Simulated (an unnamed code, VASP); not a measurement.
## BaH6Rh in VASP and in the unnamed code

INCAR

```
SYSTEM = BaH6Rh
PREC     = Accurate       ! precision mode
ENCUT    = 620            ! plane-wave cutoff, eV
EDIFF    = 1E-7           ! SCF threshold, eV
ISMEAR   = 0              ! smearing method
SIGMA    = 0.1            ! smearing width, eV
LREAL    = .FALSE.        ! projectors in reciprocal space
LASPH    = .TRUE.         ! aspherical terms in the spheres
NELM     = 120            ! most SCF steps
ALGO     = Normal         ! electronic algorithm
ISIF     = 3              ! what is computed and relaxed
LWAVE    = .FALSE.        ! write WAVECAR
LCHARG   = .FALSE.        ! write CHGCAR
GGA      = PE             ! functional
IBRION   = 2              ! ionic algorithm
NSW      = 90             ! ionic steps
EDIFFG   = -0.04          ! ionic threshold
GGA_COMPAT= .FALSE.      
NELMIN   = 4
```

KPOINTS

```
Automatic mesh
0
G
  4 4 4
  0 0 0
```

POSCAR

```
BaH6Rh
1.0
    0.0000000000      4.1540092700      4.1540092700
    4.1540092700      0.0000000000      4.1540092700
    4.1540092700      4.1540092700      0.0000000000
Ba H Rh
1 6 1
Direct
    0.5000000000      0.5000000000      0.5000000000
    0.7500000000      0.2500000000      0.2500000000
    0.2500000000      0.7500000000      0.7500000000
    0.2500000000      0.7500000000      0.2500000000
    0.7500000000      0.2500000000      0.7500000000
    0.2500000000      0.2500000000      0.7500000000
    0.7500000000      0.7500000000      0.2500000000
    0.0000000000      0.0000000000      0.0000000000
```

Input for the unnamed code:

```yaml
crystal:
  lattice:
    - [0.0, 4.15400927, 4.15400927]
    - [4.15400927, 0.0, 4.15400927]
    - [4.15400927, 4.15400927, 0.0]
  atoms:
    - { symbol: Ba, position: [0.5, 0.5, 0.5] }
    - { symbol: H, position: [0.75, 0.25, 0.25] }
    - { symbol: H, position: [0.25, 0.75, 0.75] }
    - { symbol: H, position: [0.25, 0.75, 0.25] }
    - { symbol: H, position: [0.75, 0.25, 0.75] }
    - { symbol: H, position: [0.25, 0.25, 0.75] }
    - { symbol: H, position: [0.75, 0.75, 0.25] }
    - { symbol: Rh, position: [0.0, 0.0, 0.0] }
basis:
  ecutwfc: 420
kpoints:
  mp_grid: { grid: [4, 4, 4] }
hamiltonian:
  xc: pbe
scf:
  occupations: { method: gaussian, width: 0.1 }
  lower_state_search: "off"
output:
  forces: true
  stress: true
  eigenvalues: true
relax:
  adjacent_minimum: "off"
  f_tol: 0.04
  max_steps: 70
  cell: { stress_tol: 0.4 }
```

Alike in both runs: task relaxation of cell and atoms; functional PBE; k mesh 4 × 4 × 4; occupations gaussian, width 0.1 eV; no spin polarisation.

|  | VASP | unnamed code |
| --- | --- | --- |
| version | VASP 6.6.1 | unnamed code |
| potentials or method | VASP PAW PBE potentials, release 64 (Ba_sv, H, Rh_sv_GW) | scalar-relativistic, plane waves, PAW |
| plane-wave cutoff (eV) | 620 | 420 |
| valence electrons in the cell | 33 | 33 |

```csv
,VASP,unnamed code,unnamed code less VASP
"gap on the k mesh at the Fermi level, each at its own relaxed structure (eV)",none,none,-
relaxed volume (Å³/atom),17.76,17.34,-0.415
relaxed length of the cell vector where the two differ most in proportion (Å),5.857,5.811,-0.0460
```

A gap of «none» marks a metal or a gap that the smearing closes.

Neither program's run includes spin-orbit coupling.

Time and hardware:

|  | VASP | unnamed code |
| --- | --- | --- |
| wall time | not given | 14 s |
| run on | 1 core | 1 thread |
| processor | Intel Xeon Platinum 8259CL (Skylake/Cascade Lake) | Arm Neoverse V1 |
| launch command | `mpirun -np 1 vasp_std > vasp.out` | `dft run input.yaml --threads 1 --pin off --max-ram 2048MiB --backend cpu --events-out ev --progress --plain --runs-dir out` |

Each run was timed once on a host shared with other jobs, which can slow it. The unnamed code's time covers its whole relaxation, of 5 steps. The unnamed code was a development build. These times show the scale of the cost.
